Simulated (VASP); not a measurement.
# TaRh3N4 (Cm) in VASP: single point with PBE

Aim: the single point of TaRh3N4 with PBE.

Everything below comes from runs of VASP 6.6.1. Logs are shortened: lines on timing, memory, paths and dates and some standing lists are left out, and cuts for length are marked.

### Step 1. The cell of the first run

Symmetry: Cm, No. 8, monoclinic system. The conventional cell has a = 6.392 Å, b = 6.609 Å, c = 4.556 Å, α = 90.00°, β = 90.99°, γ = 90.00°. Within 2.6 Å of Ta (site symmetry m) lie 4 N at 1.97 to 2.01 Å. Rh (site symmetry m) has 4 N at 2.00 to 2.08 Å within 2.7 Å. Within 2.6 Å of Rh (site symmetry 1) lie 4 N at 1.99 to 2.06 Å. Within 2.7 Å of N (site symmetry 1) lie 1 Ta at 2.01 Å and 3 Rh at 2.06 to 2.08 Å. N (site symmetry m) has 1 Ta at 2.00 Å and 3 Rh at 2.00 to 2.02 Å and 1 N at 2.80 Å within 2.9 Å. N (site symmetry m) has 1 Ta at 1.97 Å and 3 Rh at 1.99 to 2.04 Å within 2.6 Å.

### Step 2. Single point, PBE

Input file INCAR:

```
ALGO = Normal
EDIFF = 1E-7
ENCUT = 520
GGA = PE
ISIF = 2
ISMEAR = 0
LASPH = True
LCHARG = False
LREAL = False
LWAVE = False
NBANDS = 48
NELM = 60
PREC = Accurate
SIGMA = 0.1
```

Input file KPOINTS:

```
k-points
0
Gamma
  8 8 8
```

Input file POSCAR:

```
TaRh3N4
1.0
    3.1961685794     -3.3044742961      0.0006812705
    3.1961685794      3.3044742961      0.0006812705
   -0.0793226076      0.0000000000      4.5554880172
Ta Rh N
1 3 4
Direct
    0.4511299668      0.4511299668      0.4460039309
    0.0159513998      0.0159513998      0.5703342204
    0.5388676537      0.9769251516      0.9810657241
    0.9769251516      0.5388676537      0.9810657241
    0.7816270350      0.2446504018      0.2609094533
    0.2810595841      0.2810595841      0.8109132364
    0.7094740313      0.7094740313      0.6889050158
    0.2446504018      0.7816270350      0.2609094533
```

Potentials or basis: VASP PAW PBE potentials, release 64 (Ta_pv, Rh_pv, N).

Command:

```
$ cat potpaw_PBE.64/Ta_pv/POTCAR potpaw_PBE.64/Rh_pv/POTCAR potpaw_PBE.64/N/POTCAR > POTCAR
$ mpirun -np 1 vasp_std > vasp.out
```

OUTCAR:

```text
EDIFF = 1E-7
   ENCUT = 520
   GGA = PE
   ISIF = 2
   ISMEAR = 0
   LASPH = True
   LREAL = False
   NELM = 60
   PREC = Accurate

 ion  position               nearest neighbor table
   1  0.451  0.451  0.446-   7 1.97   6 2.00   5 2.01   8 2.01   2 2.85   3 3.06   4 3.06   3 3.25
                             4 3.25   4 3.32   3 3.32   2 3.38   2 3.38   3 3.42   4 3.42
   2  0.016  0.016  0.570-   6 2.00   7 2.04   5 2.08   8 2.08   1 2.85   3 2.90   4 2.90   4 3.04
                             3 3.04   1 3.38   1 3.38
   3  0.539  0.977  0.981-   7 1.99   6 2.02   5 2.06   8 2.06   4 2.90   2 2.90   2 3.04   1 3.06
                             4 3.22   4 3.22   1 3.25   1 3.32   1 3.42
   4  0.977  0.539  0.981-   7 1.99   6 2.02   8 2.06   5 2.06   3 2.90   2 2.90   2 3.04   1 3.06
                             3 3.22   3 3.22   1 3.25   1 3.32   1 3.42
   5  0.782  0.245  0.261-   1 2.01   3 2.06   4 2.06   2 2.08
   6  0.281  0.281  0.811-   1 2.00   2 2.00   3 2.02   4 2.02
   7  0.709  0.709  0.689-   1 1.97   3 1.99   4 1.99   2 2.04
   8  0.245  0.782  0.261-   1 2.01   4 2.06   3 2.06   2 2.08

  LATTYP: Found a base centered monoclinic cell.
 ALAT       =     6.3923373040
 B/A-ratio  =     1.0338860855
 C/A-ratio  =     0.7127562818
 COS(beta)  =    -0.0171967784

  Lattice vectors:

 A1 = (   3.1961685794,  -3.3044742961,   0.0006812705)
 A2 = (   3.1961685794,   3.3044742961,   0.0006812705)
 A3 = (  -0.0793226076,   0.0000000000,   4.5554880172)

Analysis of symmetry for initial positions (statically):
=====================================================================
 Subroutine PRICEL returns:
 Original cell was already a primitive cell.

 Routine SETGRP: Setting up the symmetry group for a
 base centered monoclinic supercell.

 Subroutine GETGRP returns: Found  2 space group operations
 (whereof  2 operations were pure point group operations)
 out of a pool of  4 trial point group operations.

The static configuration has the point symmetry C_1h.

Analysis of symmetry for dynamics (positions and initial velocities):
=====================================================================
 Subroutine PRICEL returns:
 Original cell was already a primitive cell.

 Routine SETGRP: Setting up the symmetry group for a
 base centered monoclinic supercell.

 Subroutine GETGRP returns: Found  2 space group operations
 (whereof  2 operations were pure point group operations)
 out of a pool of  4 trial point group operations.

The dynamic configuration has the point symmetry C_1h.

 Subroutine INISYM returns: Found  2 space group operations
 (whereof  2 operations are pure point group operations),
 and found     1 'primitive' translations

----------------------------------------------------------------------------------------

                                     Primitive cell

  volume of cell :      96.2274

  direct lattice vectors                    reciprocal lattice vectors
     3.196168579 -3.304474296  0.000681271     0.156436725 -0.151309998  0.002723960
     3.196168579  3.304474296  0.000681271     0.156436725  0.151309998  0.002723960
    -0.079322608  0.000000000  4.555488017    -0.000046790  0.000000000  0.219514635

  length of vectors
     4.597286637  4.597286637  4.556178569     0.217657034  0.217657034  0.219514640

  position of ions in fractional coordinates (direct lattice)
     0.451129967  0.451129967  0.446003931
     0.015951400  0.015951400  0.570334220
     0.538867654  0.976925152  0.981065724
     0.976925152  0.538867654  0.981065724
     0.781627035  0.244650402  0.260909453
     0.281059584  0.281059584  0.810913236
     0.709474031  0.709474031  0.688905016
     0.244650402  0.781627035  0.260909453

  ion indices of the primitive-cell ions
   primitive index   ion index
                 1           1
                 2           2
                 3           3
                 4           4
                 5           5
                 6           6
                 7           7
                 8           8

----------------------------------------------------------------------------------------

 KPOINTS: k-points

Automatic generation of k-mesh.
 Grid dimensions read from file:
 generate k-points for:    8    8    8

 Generating k-lattice:

  Cartesian coordinates                     Fractional coordinates (reciprocal lattice)
     0.019554591 -0.018913750  0.000340495     0.125000000  0.000000000 -0.000000000
     0.019554591  0.018913750  0.000340495     0.000000000  0.125000000 -0.000000000
    -0.000005849  0.000000000  0.027439329     0.000000000  0.000000000  0.125000000

  Length of vectors
     0.027207129  0.027207129  0.027439330

  Shift w.r.t. Gamma in fractional coordinates (k-lattice)
     0.000000000  0.000000000  0.000000000

 Subroutine IBZKPT returns following result:
 ===========================================

 Found    150 irreducible k-points:

 Following reciprocal coordinates:
            Coordinates               Weight
  0.000000  0.000000  0.000000      1.000000
  0.125000 -0.000000 -0.000000      4.000000
  0.250000 -0.000000 -0.000000      4.000000
  0.375000 -0.000000  0.000000      4.000000
  0.500000 -0.000000 -0.000000      2.000000
  0.125000  0.125000 -0.000000      2.000000
[... 16 lines left out ...]
  0.125000 -0.000000  0.125000      4.000000
  0.250000 -0.000000  0.125000      4.000000
 [... further k-points ...]
   k-points           NKPTS =    150   k-points in BZ     NKDIM =    150   number of bands    NBANDS=     48
   number of dos      NEDOS =    301   number of ions     NIONS =      8
   total plane-waves  NPLWV =  46656
   dimension x,y,z NGX =    36 NGY =   36 NGZ =   36
   dimension x,y,z NGXF=    72 NGYF=   72 NGZF=   72
   ions per type =               1   3   4
   NGX,Y,Z   is equivalent  to a cutoff of  13.02, 13.02, 13.14 a.u.
   NGXF,Y,Z  is equivalent  to a cutoff of  26.04, 26.04, 26.27 a.u.
 SYSTEM =  unknown system
   PREC   = accura    normal or accurate (medium, high low for compatibility)
   ISTART =      0    job   : 0-new  1-cont  2-samecut
   ICHARG =      2    charge: 1-file 2-atom 10-const
   ISPIN  =      1    spin polarized calculation?
   LNONCOLLINEAR =      F non collinear calculations
   LSORBIT =      F    spin-orbit coupling
   LASPH  =      T    aspherical Exc in radial PAW
   ENCUT  =  520.0 eV  38.22 Ry    6.18 a.u.   8.55  8.55  8.47*2*pi/ulx,y,z
   NELM   =     60;   NELMIN=  2; NELMDL= -5     # of ELM steps
   EDIFF  = 0.1E-06   stopping-criterion for ELM
   LREAL  =      F    real-space projection
   EDIFFG = 0.1E-05   stopping-criterion for IOM
   NSW    =      0    number of steps for IOM
   IBRION =     -1    ionic relax: 0-MD 1-quasi-New 2-CG
   NFREE  =      0    steps in history (QN), initial steepest desc. (CG)
   ISIF   =      2    stress and relaxation
   ISYM   =      2    0-nonsym 1-usesym 2-fastsym
   POTIM  = 0.5000    time-step for ionic-motion
   TEBEG  =    0.0;   TEEND  =   0.0 temperature during run
   PSTRESS=    0.0 pullay stress
   NELECT =      76.0000    total number of electrons
   NUPDOWN=      -1.0000    fix difference up-down
   EMIN   =  10.00;   EMAX   =-10.00  energy-range for DOS
   EFERMI =   0.00;   METHOD = LEGACY
   ISMEAR =     0;   SIGMA  =   0.10  broadening in eV -4-tet -1-fermi 0-gaus
   EFERMI_NEDOS =   21; number of points for ismear=-14 and -15
   IALGO  =     38    algorithm
   IMIX   =      4    mixing-type and parameters
     AMIX     =   0.40;   BMIX     =  1.00
     AMIX_MAG =   1.60;   BMIX_MAG =  1.00
  volume/ion in A,a.u.               =      12.03        81.17
  Fermi-wavevector in a.u.,A,eV,Ry     =   1.513259  2.859644 31.156686  2.289952
  Thomas-Fermi vector in A             =   2.623074
   LORBIT       =      0    0 simple, 1 ext, 2 COOP (PROOUT), +10 PAW based schemes
   GGA     = PE    functional components
   LHFCALC =     F    Hartree Fock is set to
   AEXX    =    0.0000 exact exchange contribution
   IVDW    =     0    specifies the selected vdW correction
   LEPSILON=     F    determine dielectric tensor
   LRPA    =     F    only Hartree local field effects (RPA)
 non-spin polarized calculation
 Gauss-broadening in eV      SIGMA  =   0.10
  energy-cutoff  :      520.00
  volume of cell :       96.23
 maximum number of plane-waves:      2614
 NGX is ok and might be reduce to    36

 number of electron      75.9999999 magnetization

 Free energy of the ion-electron system (eV)
  ---------------------------------------------------
  ext. energy  EPLUGINS =         0.00000000
  ---------------------------------------------------
  free energy    TOTEN  =       -66.10852226 eV

  energy without entropy =      -66.08579655  energy(sigma->0) =      -66.09715940

 E-fermi :   8.0809     XC(G=0): -12.4219

 val. band max:        8.0784245749   @ k =  -0.1250  -0.1250   0.2500
 cond. band min:       8.0812821839   @ k =   0.5000   0.2500   0.2500
 fundamental gap:      0.0028576090
 Fermi energy:         8.0809349589

 k-point     1 :       0.0000    0.0000    0.0000
  band No.  band energies     occupation
      1     -39.3485      2.00000
      2     -39.2812      2.00000
      3     -39.1781      2.00000
      4     -39.1073      2.00000
      5     -39.0737      2.00000
      6     -39.0314      2.00000
[... 40 lines left out ...]
     47      12.7527      0.00000
     48      12.7546      0.00000

 k-point     2 :       0.1250   -0.0000   -0.0000
  band No.  band energies     occupation
      1     -39.3480      2.00000
      2     -39.2811      2.00000
      3     -39.1774      2.00000
      4     -39.1073      2.00000
      5     -39.0742      2.00000
      6     -39.0319      2.00000
[... 40 lines left out ...]
     47      12.6833      0.00000
     48      12.8438      0.00000

 k-point     3 :       0.2500   -0.0000   -0.0000
  band No.  band energies     occupation
      1     -39.3467      2.00000
      2     -39.2809      2.00000
      3     -39.1756      2.00000
      4     -39.1076      2.00000
      5     -39.0751      2.00000
      6     -39.0332      2.00000
[... 40 lines left out ...]
     47      12.6026      0.00000
     48      12.9405      0.00000

 k-point     4 :       0.3750   -0.0000    0.0000
  band No.  band energies     occupation
      1     -39.3453      2.00000
      2     -39.2808      2.00000
      3     -39.1735      2.00000
      4     -39.1087      2.00000
      5     -39.0753      2.00000
      6     -39.0348      2.00000
[... 958 lines left out ...]
     47      12.7390      0.00000
     48      12.7912      0.00000

 k-point    23 :       0.1250   -0.0000    0.1250
  band No.  band energies     occupation
      1     -39.3481      2.00000
      2     -39.2812      2.00000
      3     -39.1752      2.00000
      4     -39.1068      2.00000
      5     -39.0761      2.00000
      6     -39.0320      2.00000
[... 40 lines left out ...]
     47      12.6487      0.00000
     48      12.8756      0.00000

 k-point    24 :       0.2500   -0.0000    0.1250
  band No.  band energies     occupation
      1     -39.3469      2.00000
      2     -39.2810      2.00000
      3     -39.1732      2.00000
      4     -39.1077      2.00000
      5     -39.0768      2.00000
      6     -39.0336      2.00000
[... 40 lines left out ...]
     47      12.4830      0.00000
     48      13.0021      0.00000

 [... further k-points ...]

------------------------ aborting loop because EDIFF is reached ----------------------------------------

  FORCE on cell =-STRESS in cart. coord.  units (eV):
  Direction    XX          YY          ZZ          XY          YZ          ZX
  --------------------------------------------------------------------------------------
  -------------------------------------------------------------------------------------
  Total        0.1525917      0.1940142      0.1590942      0.0000000      0.0000000      0.0038119
  in kB        2.5406382      3.2303206      2.6489046      0.0000000      0.0000000      0.0634678
  external PRESSURE =       2.8066212 kB  Pullay stress =       0.0000000 kB

 VOLUME and BASIS-vectors are now :
 -----------------------------------------------------------------------------
  energy-cutoff  :      520.00
  volume of cell :       96.23
      direct lattice vectors                 reciprocal lattice vectors
     3.196168579 -3.304474296  0.000681271     0.156436725 -0.151309998  0.002723960
     3.196168579  3.304474296  0.000681271     0.156436725  0.151309998  0.002723960
    -0.079322608  0.000000000  4.555488017    -0.000046790  0.000000000  0.219514635

 POSITION                                       TOTAL-FORCE (eV/Angst)
 -----------------------------------------------------------------------------------
      2.84840      0.00000      2.03238        -0.030684      0.000000     -0.036343
      0.05673      0.00000      2.59817        -0.018143      0.000000     -0.010535
      4.76691      1.44755      4.47027        -0.003869      0.001623      0.005610
      4.76691     -1.44755      4.47027        -0.003869     -0.001623      0.005610
      3.25946     -1.77443      1.18927         0.015537     -0.052475     -0.017965
      1.73230      0.00000      3.69449        -0.018638      0.000000      0.050891
      4.48055      0.00000      3.13927         0.044128      0.000000      0.020696
      3.25946      1.77443      1.18927         0.015537      0.052475     -0.017965
 -----------------------------------------------------------------------------------
    total drift:                               -0.000696     -0.000000      0.000088

  FREE ENERGIE OF THE ION-ELECTRON SYSTEM (eV)
  ---------------------------------------------------
  free  energy   TOTEN  =       -66.1085222555 eV

  energy  without entropy=      -66.0857965503  energy(sigma->0) =      -66.09715940
```

It took 10 min on 1 thread of Intel Xeon 8481C, shared host; peak memory 0.62 GiB.

What came out:

```yaml
Free_energy: -66.1085 eV
Pressure: 0.3 GPa
Largest_force: 0.058 eV/Å
Band_gap_on_the_k_mesh: zero (bands 38 and 39 overlap by 0.34 eV)
```

Forces on the atoms (eV/Å):
```
Ta  -0.031  0.000 -0.036
Rh  -0.018  0.000 -0.011
Rh  -0.004  0.002  0.006
Rh  -0.004 -0.002  0.006
N    0.016 -0.052 -0.018
N   -0.019  0.000  0.051
N    0.044  0.000  0.021
N    0.016  0.052 -0.018
```

Caveat: spin-orbit coupling is left out, which moves the levels of the heavy elements.
